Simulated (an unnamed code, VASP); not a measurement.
ZrO2 in VASP and in the unnamed code

Contents of INCAR:

```
SYSTEM = ZrO2
PREC = Accurate
ENCUT = 600
EDIFF = 1E-6
ISMEAR = 0
SIGMA = 0.1
LREAL = .False.
LASPH = .True.
NELM = 120
ALGO = Normal
ISIF = 2
LWAVE = .False.
LCHARG = .True.
GGA = PE
LELF = .True.
LVHAR = .True.
NBANDS = 60
GGA_COMPAT = .False.
```

File KPOINTS:

```
Automatic mesh
0
Gamma
  4 4 4
  0 0 0
```

Contents of POSCAR:

```
ZrO2
1.0
    5.2834025400      0.0000000000      0.0000000000
    0.0000000000      5.0746664800      0.0000000000
    0.0000000000      0.0000000000      5.1011080300
Zr O
4 8
Direct
    0.0302740600      0.7335374500      0.7490553700
    0.5302740600      0.2664625500      0.7490553700
    1.0302740600      0.2664625500      0.2490553700
    0.5302740600      0.7335374500      0.2490553700
    0.2601509600      0.5000000000      0.4990553700
    0.3953049100      1.0000000000      0.4990553700
    0.8953049100      0.0000000000      0.4990553700
    0.7601509600      0.5000000000      0.4990553700
    0.1652432100      1.0000000000     -0.0009446300
    0.8003971600      0.5000000000     -0.0009446300
    0.6652432100      0.0000000000     -0.0009446300
    0.3003971600      0.5000000000     -0.0009446300
```

Input for the unnamed code:

```yaml
crystal:
  lattice:
    - [5.28340254, 0.0, 0.0]
    - [0.0, 5.07466648, 0.0]
    - [0.0, 0.0, 5.10110803]
  atoms:
    - { symbol: Zr, position: [0.03027406, 0.73353745, 0.74905537] }
    - { symbol: Zr, position: [0.53027406, 0.26646255, 0.74905537] }
    - { symbol: Zr, position: [1.03027406, 0.26646255, 0.24905537] }
    - { symbol: Zr, position: [0.53027406, 0.73353745, 0.24905537] }
    - { symbol: O, position: [0.26015096, 0.5, 0.49905537] }
    - { symbol: O, position: [0.39530491, 1.0, 0.49905537] }
    - { symbol: O, position: [0.89530491, 0.0, 0.49905537] }
    - { symbol: O, position: [0.76015096, 0.5, 0.49905537] }
    - { symbol: O, position: [0.16524321, 1.0, -0.00094463] }
    - { symbol: O, position: [0.80039716, 0.5, -0.00094463] }
    - { symbol: O, position: [0.66524321, 0.0, -0.00094463] }
    - { symbol: O, position: [0.30039716, 0.5, -0.00094463] }
basis:
  ecutwfc: 420
kpoints:
  mp_grid: { grid: [4, 4, 4] }
hamiltonian:
  xc: pbe
  pseudopotentials: { kind: paw, paw: { folder: soft_1 } }
scf:
  occupations: { method: gaussian, width: 0.1 }
output:
  forces: true
  stress: true
  eigenvalues: true
```

Alike in both runs: task single point; functional PBE; k mesh 4 × 4 × 4; occupations gaussian, width 0.1 eV; no spin polarisation.

```csv
,VASP,unnamed code
version,VASP 6.6.1,unnamed code
potentials or method,"VASP PAW PBE potentials, release 64 (Zr_sv, O)","scalar-relativistic, plane waves, PAW"
plane-wave cutoff (eV),600,420
valence electrons in the cell,96,96
```

VASP gave:

```
gap on the k mesh at the Fermi level (eV)                     : 3.42
least direct gap on the mesh (eV)                             : 3.61
pressure (GPa)                                                : 9.9
traceless stress, the component that is largest in VASP (GPa) : -1.29
rms of the force components (eV/Å)                            : 0.323
```

What did the unnamed code give for the same quantities?

gap on the k mesh at the Fermi level (eV): 3.43; least direct gap on the mesh (eV): 3.63; pressure (GPa): 9.7; traceless stress, the component that is largest in VASP (GPa): -1.09; rms of the force components (eV/Å): 0.315.

Atom by atom the forces differ by 0.017 eV/Å (rms over components). With one functional, cell and mesh, what is left measures potentials, basis and numerics.

How long it took:

- unnamed code: 2.8 s of wall time on 8 threads of an Arm Neoverse V1, started by `dft run input.yaml --threads 8 --pin off --max-ram 22528MiB --backend cpu --events-out ev --progress --plain --runs-dir out`.

Each run was timed once on a shared host, so it is rough. A time includes anything else that the run computed. The unnamed code was a development build.
